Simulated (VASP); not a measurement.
# Ta2Si (I4/mcm) in VASP: a series of runs

The runs below take Ta2Si through single point, with PBEsol.

Program: VASP 6.6.1. These are calculated values, not measurements. Logs are shortened: lines on timing, memory, paths and dates and some standing lists are left out, and cuts for length are marked.

### 1 The cell of the first run

The structure is tetragonal, space group I4/mcm (No. 140). The conventional cell has a = 6.176 Å, b = 6.176 Å, c = 5.047 Å, α = 90.00°, β = 90.00°, γ = 90.00°. Ta (site symmetry m2m) has 4 Si at 2.63 Å and 11 Ta at 2.86 to 3.27 Å within 3.5 Å. Si (site symmetry 422) has 2 Si at 2.52 Å and 8 Ta at 2.63 Å within 3.3 Å.

### 2 Single point, PBEsol

INCAR

```
SYSTEM = Ta2Si
ALGO = Fast
EDIFF = 1E-6
ENCUT = 520
GGA = PS
ISIF = 2
ISMEAR = 1
LASPH = .TRUE.
LCHARG = .FALSE.
LREAL = .FALSE.
LWAVE = .FALSE.
NBANDS = 35
NELM = 60
PREC = Accurate
SIGMA = 0.02
```

KPOINTS

```
k-points
0
G
  10 10 10
  0 0 0
```

POSCAR

```
Ta2Si
1.0
   -3.0877629443      3.0877629443      2.5236412193
    3.0877629443     -3.0877629443      2.5236412193
    3.0877629443      3.0877629443     -2.5236412193
Ta Si
4 2
Direct
    0.6635932100      0.8364067900      0.5000000000
    0.8364067900      0.3364067900      0.1728135800
    0.3364067900      0.1635932100      0.5000000000
    0.1635932100      0.6635932100      0.8271864200
    0.2500000000      0.2500000000      0.0000000000
    0.7500000000      0.7500000000      0.0000000000
```

Potentials or basis: VASP PAW PBE potentials, release 64 (Ta_pv, Si).

On the command line:

```sh
cat potpaw_PBE.64/Ta_pv/POTCAR potpaw_PBE.64/Si/POTCAR > POTCAR
mpirun -np 1 vasp_std > vasp.out
```

OUTCAR:

```text
SYSTEM = Ta2Si
   EDIFF = 1E-6
   ENCUT = 520
   GGA = PS
   ISIF = 2
   ISMEAR = 1
   LASPH = .TRUE.
   LREAL = .FALSE.
   NELM = 60
   PREC = Accurate

 ion  position               nearest neighbor table
   1  0.664  0.836  0.500-   5 2.63   5 2.63   6 2.63   6 2.63   3 2.86   3 2.94   3 2.94   2 3.23
                             4 3.23   4 3.23   2 3.23   4 3.27   2 3.27   4 3.27   2 3.27
   2  0.836  0.336  0.173-   6 2.63   5 2.63   5 2.63   6 2.63   4 2.86   4 2.94   4 2.94   1 3.23
                             3 3.23   3 3.23   1 3.23   1 3.27   3 3.27   3 3.27   1 3.27
   3  0.336  0.164  0.500-   6 2.63   6 2.63   5 2.63   5 2.63   1 2.86   1 2.94   1 2.94   2 3.23
                             4 3.23   4 3.23   2 3.23   4 3.27   2 3.27   2 3.27   4 3.27
   4  0.164  0.664  0.827-   6 2.63   5 2.63   5 2.63   6 2.63   2 2.86   2 2.94   2 2.94   3 3.23
                             1 3.23   1 3.23   3 3.23   3 3.27   1 3.27   1 3.27   3 3.27
   5  0.250  0.250  0.000-   6 2.52   6 2.52   1 2.63   1 2.63   3 2.63   4 2.63   3 2.63   2 2.63
                             4 2.63   2 2.63
   6  0.750  0.750  0.000-   5 2.52   5 2.52   3 2.63   3 2.63   1 2.63   1 2.63   4 2.63   2 2.63
                             4 2.63   2 2.63

  LATTYP: Found a body centered tetragonal cell.
 ALAT       =     6.1755258886
 C/A-ratio  =     0.8173040693

  Lattice vectors:

 A1 = (  -3.0877629443,   3.0877629443,   2.5236412193)
 A2 = (   3.0877629443,  -3.0877629443,   2.5236412193)
 A3 = (   3.0877629443,   3.0877629443,  -2.5236412193)

Analysis of symmetry for initial positions (statically):
=====================================================================
 Subroutine PRICEL returns:
 Original cell was already a primitive cell.

 Routine SETGRP: Setting up the symmetry group for a
 body centered tetragonal supercell.

 Subroutine GETGRP returns: Found 16 space group operations
 (whereof  8 operations were pure point group operations)
 out of a pool of 16 trial point group operations.

The static configuration has the point symmetry C_4h.
 The point group associated with its full space group is D_4h.

Analysis of symmetry for dynamics (positions and initial velocities):
=====================================================================
 Subroutine PRICEL returns:
 Original cell was already a primitive cell.

 Routine SETGRP: Setting up the symmetry group for a
 body centered tetragonal supercell.

 Subroutine GETGRP returns: Found 16 space group operations
 (whereof  8 operations were pure point group operations)
 out of a pool of 16 trial point group operations.

[... 115 lines left out ...]
   ISIF   =      2    stress and relaxation
   ISYM   =      2    0-nonsym 1-usesym 2-fastsym
   POTIM  = 0.5000    time-step for ionic-motion
   TEBEG  =    0.0;   TEEND  =   0.0 temperature during run
   PSTRESS=    0.0 pullay stress
   NELECT =      52.0000    total number of electrons
   NUPDOWN=      -1.0000    fix difference up-down
   EMIN   =  10.00;   EMAX   =-10.00  energy-range for DOS
   EFERMI =   0.00;   METHOD = LEGACY
   ISMEAR =     1;   SIGMA  =   0.02  broadening in eV -4-tet -1-fermi 0-gaus
   EFERMI_NEDOS =   21; number of points for ismear=-14 and -15
   IALGO  =     68    algorithm
   IMIX   =      4    mixing-type and parameters
     AMIX     =   0.40;   BMIX     =  1.00
     AMIX_MAG =   1.60;   BMIX_MAG =  1.00
  volume/ion in A,a.u.               =      16.04       108.25
  Fermi-wavevector in a.u.,A,eV,Ry     =   1.333370  2.519705 24.189476  1.777876
  Thomas-Fermi vector in A             =   2.462234
   LORBIT       =      0    0 simple, 1 ext, 2 COOP (PROOUT), +10 PAW based schemes
   GGA     = PS    functional components
   LHFCALC =     F    Hartree Fock is set to
   AEXX    =    0.0000 exact exchange contribution
   IVDW    =     0    specifies the selected vdW correction
   LEPSILON=     F    determine dielectric tensor
   LRPA    =     F    only Hartree local field effects (RPA)
 non-spin polarized calculation
 RMM-DIIS sequential band-by-band and
 Methfessel and Paxton  Order N= 1 SIGMA  =   0.02
  energy-cutoff  :      520.00
  volume of cell :       96.24
 maximum number of plane-waves:      2618
 NGX is ok and might be reduce to    40

 number of electron      52.0000001 magnetization

 Free energy of the ion-electron system (eV)
  ---------------------------------------------------
  ext. energy  EPLUGINS =         0.00000000
  ---------------------------------------------------
  free energy    TOTEN  =       -65.29716046 eV

  energy without entropy =      -65.29696847  energy(sigma->0) =      -65.29709646

 E-fermi :   7.4286     XC(G=0): -12.5292

 val. band max:        7.4267755817   @ k =  -0.2000   0.3000   0.1000
 cond. band min:       7.4311725416   @ k =   0.5000   0.5000   0.2000
 fundamental gap:      0.0043969599
 Fermi energy:         7.4285926827

 k-point     1 :       0.0000    0.0000    0.0000
  band No.  band energies     occupation
      1     -27.0935      2.00000
      2     -27.0935      2.00000
      3     -27.0780      2.00000
      4     -27.0345      2.00000
      5     -27.0345      2.00000
      6     -26.9973      2.00000
[... 901 lines left out ...]
     34      11.1609      0.00000
     35      11.8739      0.00000

 [... further k-points ...]

------------------------ aborting loop because EDIFF is reached ----------------------------------------

  FORCE on cell =-STRESS in cart. coord.  units (eV):
  Direction    XX          YY          ZZ          XY          YZ          ZX
  --------------------------------------------------------------------------------------
  -------------------------------------------------------------------------------------
  Total       -1.9396173     -1.9396173     -1.3083073      0.0000000     -0.0000000      0.0000000
  in kB      -32.2887413    -32.2887413    -21.7793460      0.0000000     -0.0000000      0.0000000
  external PRESSURE =     -28.7856095 kB  Pullay stress =       0.0000000 kB

 VOLUME and BASIS-vectors are now :
 -----------------------------------------------------------------------------
  energy-cutoff  :      520.00
  volume of cell :       96.24
      direct lattice vectors                 reciprocal lattice vectors
    -3.087762944  3.087762944  2.523641219     0.000000000  0.161929529  0.198126420
     3.087762944 -3.087762944  2.523641219     0.161929529  0.000000000  0.198126420
     3.087762944  3.087762944 -2.523641219     0.161929529  0.161929529  0.000000000

 POSITION                                       TOTAL-FORCE (eV/Angst)
 -----------------------------------------------------------------------------------
      2.07749      1.01027      2.52364         0.040657     -0.040657     -0.000000
     -1.01027      2.07749      2.52364         0.040657      0.040657     -0.000000
      1.01027      2.07749      0.00000        -0.040657      0.040657      0.000000
      4.09804      1.01027      0.00000        -0.040657     -0.040657      0.000000
      0.00000      0.00000      1.26182        -0.000000     -0.000000      0.000000
      0.00000      0.00000      3.78546         0.000000     -0.000000      0.000000
 -----------------------------------------------------------------------------------
    total drift:                               -0.000000     -0.000000     -0.000000

  FREE ENERGIE OF THE ION-ELECTRON SYSTEM (eV)
  ---------------------------------------------------
  free  energy   TOTEN  =       -65.2971604601 eV

  energy  without entropy=      -65.2969684674  energy(sigma->0) =      -65.29709646
```

OSZICAR:

```text
N       E                     dE             d eps       ncg     rms          rms(c)
DAV:   1     0.449078549964E+03    0.44908E+03   -0.27800E+04  7140   0.150E+03
DAV:   2    -0.479094660180E+02   -0.49699E+03   -0.48472E+03  7803   0.427E+02
DAV:   3    -0.684647212810E+02   -0.20555E+02   -0.19986E+02  9079   0.771E+01
DAV:   4    -0.688984565697E+02   -0.43374E+00   -0.43051E+00  8848   0.106E+01
DAV:   5    -0.689061379988E+02   -0.76814E-02   -0.76683E-02  8846   0.135E+00    0.314E+01
RMM:   6    -0.656751334169E+02    0.32310E+01   -0.66021E+00  7741   0.113E+01    0.142E+01
RMM:   7    -0.653383403001E+02    0.33679E+00   -0.47178E+00  8267   0.846E+00    0.189E+00
RMM:   8    -0.652928482410E+02    0.45492E-01   -0.36017E-01  8593   0.271E+00    0.162E+00
RMM:   9    -0.652974932457E+02   -0.46450E-02   -0.88195E-02  9296   0.115E+00    0.630E-01
RMM:  10    -0.652974907038E+02    0.25418E-05   -0.20532E-02  8940   0.554E-01    0.244E-01
RMM:  11    -0.652971955320E+02    0.29517E-03   -0.49645E-03  9026   0.304E-01    0.212E-01
RMM:  12    -0.652971312529E+02    0.64279E-04   -0.13956E-03  9296   0.146E-01    0.597E-02
RMM:  13    -0.652971569631E+02   -0.25710E-04   -0.31515E-04 10123   0.714E-02    0.239E-02
RMM:  14    -0.652971599753E+02   -0.30122E-05   -0.46077E-05  9794   0.304E-02    0.120E-02
RMM:  15    -0.652971604601E+02   -0.48476E-06   -0.81770E-06  7675   0.138E-02
   1 F= -.65297160E+02 E0= -.65297096E+02  d E =-.191993E-03
```

It took 7.1 min on 1 thread of Intel Xeon 6975P-C (Granite Rapids), shared host; peak memory 0.42 GiB.

Results:

* Free energy: -65.2972 eV
* Pressure: -2.9 GPa
* Largest force: 0.057 eV/Å
* Band gap on the k mesh: zero (bands 26 and 27 overlap by 0.78 eV)

Forces in eV/Å, atoms in the order of the input:
```
Ta   0.041 -0.041  0.000
Ta   0.041  0.041  0.000
Ta  -0.041  0.041  0.000
Ta  -0.041 -0.041  0.000
Si   0.000  0.000  0.000
Si   0.000  0.000  0.000
```

Caveat: the PAW data sets were made with another functional, which shifts forces and pressure a little; spin-orbit coupling is left out, which moves the levels of the heavy elements.

### 3 Single point, PBEsol

INCAR

```
SYSTEM = Ta2Si
PREC = Accurate
ENCUT = 520
EDIFF = 1E-6
ISMEAR = 1
SIGMA = 0.2
LREAL = .False.
LASPH = .True.
NELM = 80
ALGO = Fast
ISIF = 2
LWAVE = .False.
LCHARG = .False.
GGA = PS
NBANDS = 35
```

KPOINTS

```
regular mesh
0
Gamma
  10 10 10
  0 0 0
```

POSCAR is that of step 2.

Potentials or basis: VASP PAW PBE potentials, release 64 (Ta_pv, Si).

On the command line:

```sh
cat potpaw_PBE.64/Ta_pv/POTCAR potpaw_PBE.64/Si/POTCAR > POTCAR
mpirun -np 1 vasp_std > vasp.out
```

OUTCAR:

```text
SYSTEM = Ta2Si
   PREC = Accurate
   ENCUT = 520
   EDIFF = 1E-6
   ISMEAR = 1
   LREAL = .False.
   LASPH = .True.
   NELM = 80
   ISIF = 2
   GGA = PS

 ion  position               nearest neighbor table
   1  0.664  0.836  0.500-   5 2.63   5 2.63   6 2.63   6 2.63   3 2.86   3 2.94   3 2.94   2 3.23
                             4 3.23   4 3.23   2 3.23   4 3.27   2 3.27   4 3.27   2 3.27
   2  0.836  0.336  0.173-   6 2.63   5 2.63   5 2.63   6 2.63   4 2.86   4 2.94   4 2.94   1 3.23
                             3 3.23   3 3.23   1 3.23   1 3.27   3 3.27   3 3.27   1 3.27
   3  0.336  0.164  0.500-   6 2.63   6 2.63   5 2.63   5 2.63   1 2.86   1 2.94   1 2.94   2 3.23
                             4 3.23   4 3.23   2 3.23   4 3.27   2 3.27   2 3.27   4 3.27
   4  0.164  0.664  0.827-   6 2.63   5 2.63   5 2.63   6 2.63   2 2.86   2 2.94   2 2.94   3 3.23
                             1 3.23   1 3.23   3 3.23   3 3.27   1 3.27   1 3.27   3 3.27
   5  0.250  0.250  0.000-   6 2.52   6 2.52   1 2.63   1 2.63   3 2.63   4 2.63   3 2.63   2 2.63
                             4 2.63   2 2.63
   6  0.750  0.750  0.000-   5 2.52   5 2.52   3 2.63   3 2.63   1 2.63   1 2.63   4 2.63   2 2.63
                             4 2.63   2 2.63

  LATTYP: Found a body centered tetragonal cell.
 ALAT       =     6.1755258886
 C/A-ratio  =     0.8173040693

  Lattice vectors:

 A1 = (  -3.0877629443,   3.0877629443,   2.5236412193)
 A2 = (   3.0877629443,  -3.0877629443,   2.5236412193)
 A3 = (   3.0877629443,   3.0877629443,  -2.5236412193)

Analysis of symmetry for initial positions (statically):
=====================================================================
 Subroutine PRICEL returns:
 Original cell was already a primitive cell.

 Routine SETGRP: Setting up the symmetry group for a
 body centered tetragonal supercell.

 Subroutine GETGRP returns: Found 16 space group operations
 (whereof  8 operations were pure point group operations)
 out of a pool of 16 trial point group operations.

The static configuration has the point symmetry C_4h.
 The point group associated with its full space group is D_4h.

Analysis of symmetry for dynamics (positions and initial velocities):
[... 145 lines left out ...]
   GGA     = PS    functional components
   LHFCALC =     F    Hartree Fock is set to
   AEXX    =    0.0000 exact exchange contribution
   IVDW    =     0    specifies the selected vdW correction
   LEPSILON=     F    determine dielectric tensor
   LRPA    =     F    only Hartree local field effects (RPA)
 non-spin polarized calculation
 RMM-DIIS sequential band-by-band and
 Methfessel and Paxton  Order N= 1 SIGMA  =   0.20
  energy-cutoff  :      520.00
  volume of cell :       96.24
 maximum number of plane-waves:      2618
 NGX is ok and might be reduce to    40

 number of electron      52.0000001 magnetization

 Free energy of the ion-electron system (eV)
  ---------------------------------------------------
  ext. energy  EPLUGINS =         0.00000000
  ---------------------------------------------------
  free energy    TOTEN  =       -65.29642046 eV

  energy without entropy =      -65.29999772  energy(sigma->0) =      -65.29761288

 E-fermi :   7.4113     XC(G=0): -12.5293

 val. band max:        7.3958549483   @ k =  -0.4000   0.4000   0.4000
 cond. band min:       7.4196665042   @ k =  -0.4000   0.4000   0.1000
 fundamental gap:      0.0238115559
 Fermi energy:         7.4113138614

 k-point     1 :       0.0000    0.0000    0.0000
  band No.  band energies     occupation
      1     -27.0945      2.00000
      2     -27.0945      2.00000
      3     -27.0781      2.00000
      4     -27.0342      2.00000
      5     -27.0342      2.00000
      6     -26.9983      2.00000
[... 901 lines left out ...]
     34      11.1608     -0.00000
     35      11.8736      0.00000

 [... further k-points ...]

------------------------ aborting loop because EDIFF is reached ----------------------------------------

  FORCE on cell =-STRESS in cart. coord.  units (eV):
  Direction    XX          YY          ZZ          XY          YZ          ZX
  --------------------------------------------------------------------------------------
  -------------------------------------------------------------------------------------
  Total       -1.9453721     -1.9453721     -1.2850289      0.0000000     -0.0000000      0.0000000
  in kB      -32.3845414    -32.3845414    -21.3918309      0.0000000     -0.0000000      0.0000000
  external PRESSURE =     -28.7203046 kB  Pullay stress =       0.0000000 kB

 VOLUME and BASIS-vectors are now :
 -----------------------------------------------------------------------------
  energy-cutoff  :      520.00
  volume of cell :       96.24
      direct lattice vectors                 reciprocal lattice vectors
    -3.087762944  3.087762944  2.523641219     0.000000000  0.161929529  0.198126420
     3.087762944 -3.087762944  2.523641219     0.161929529  0.000000000  0.198126420
     3.087762944  3.087762944 -2.523641219     0.161929529  0.161929529  0.000000000

 POSITION                                       TOTAL-FORCE (eV/Angst)
 -----------------------------------------------------------------------------------
      2.07749      1.01027      2.52364         0.042140     -0.042140     -0.000000
     -1.01027      2.07749      2.52364         0.042140      0.042140     -0.000000
      1.01027      2.07749      0.00000        -0.042140      0.042140     -0.000000
      4.09804      1.01027      0.00000        -0.042140     -0.042140      0.000000
      0.00000      0.00000      1.26182        -0.000000     -0.000000      0.000000
      0.00000      0.00000      3.78546        -0.000000     -0.000000      0.000000
 -----------------------------------------------------------------------------------
    total drift:                               -0.000000     -0.000000     -0.000000

  FREE ENERGIE OF THE ION-ELECTRON SYSTEM (eV)
  ---------------------------------------------------
  free  energy   TOTEN  =       -65.2964204648 eV

  energy  without entropy=      -65.2999977179  energy(sigma->0) =      -65.29761288
```

OSZICAR:

```text
N       E                     dE             d eps       ncg     rms          rms(c)
DAV:   1     0.449077028257E+03    0.44908E+03   -0.27800E+04  7140   0.150E+03
DAV:   2    -0.479130997257E+02   -0.49699E+03   -0.48473E+03  7803   0.427E+02
DAV:   3    -0.684625586930E+02   -0.20549E+02   -0.19972E+02  9079   0.771E+01
DAV:   4    -0.688965365491E+02   -0.43398E+00   -0.43073E+00  8848   0.106E+01
DAV:   5    -0.689042119701E+02   -0.76754E-02   -0.76623E-02  8846   0.135E+00    0.314E+01
RMM:   6    -0.656761053236E+02    0.32281E+01   -0.66166E+00  7744   0.113E+01    0.142E+01
RMM:   7    -0.653373607651E+02    0.33874E+00   -0.47122E+00  8268   0.845E+00    0.190E+00
RMM:   8    -0.652920240517E+02    0.45337E-01   -0.35916E-01  8599   0.270E+00    0.161E+00
RMM:   9    -0.652968659636E+02   -0.48419E-02   -0.88484E-02  9286   0.115E+00    0.652E-01
RMM:  10    -0.652967086531E+02    0.15731E-03   -0.20947E-02  8917   0.558E-01    0.241E-01
RMM:  11    -0.652965292415E+02    0.17941E-03   -0.52767E-03  8932   0.325E-01    0.248E-01
RMM:  12    -0.652963817240E+02    0.14752E-03   -0.15265E-03  9067   0.160E-01    0.627E-02
RMM:  13    -0.652964163473E+02   -0.34623E-04   -0.40493E-04  9933   0.784E-02    0.274E-02
RMM:  14    -0.652964214460E+02   -0.50987E-05   -0.61675E-05  9979   0.339E-02    0.250E-02
RMM:  15    -0.652964204648E+02    0.98125E-06   -0.98474E-06  7677   0.147E-02
   1 F= -.65296420E+02 E0= -.65297613E+02  d E =0.357725E-02
```

stdout:

```text
POSCAR found type information on POSCAR TaSi
 POSCAR found :  2 types and       6 ions
 scaLAPACK will be used
 -----------------------------------------------------------------------------
|                                                                             |
|                                                                             |
|     You enforced a specific xc type in the INCAR file but a different       |
|     I HOPE YOU KNOW WHAT YOU ARE DOING!                                     |
|                                                                             |
 -----------------------------------------------------------------------------

 LDA part: xc-table for (Slater+PW92), standard interpolation
 POSCAR, INCAR and KPOINTS ok, starting setup
 FFT: planning ... GRIDC
 FFT: planning ... GRID_SOFT
 FFT: planning ... GRID
 WAVECAR not read
 entering main loop
```

Wall time 10 min (1 thread of Intel Xeon 6975P-C (Granite Rapids), shared host); peak memory 0.42 GiB.

What came out:

```yaml
Free_energy: -65.2964 eV
Pressure: -2.9 GPa
Largest_force: 0.060 eV/Å
Band_gap_on_the_k_mesh: zero (bands 26 and 27 overlap by 0.78 eV)
```

Forces on the atoms (eV/Å):
```
Ta   0.042 -0.042  0.000
Ta   0.042  0.042  0.000
Ta  -0.042  0.042  0.000
Ta  -0.042 -0.042  0.000
Si   0.000  0.000  0.000
Si   0.000  0.000  0.000
```

Caveat: the PAW data sets were made with another functional, which shifts forces and pressure a little; spin-orbit coupling is left out, which moves the levels of the heavy elements.

The gap in the log of VASP goes by the Fermi energy; the results here count the filled bands.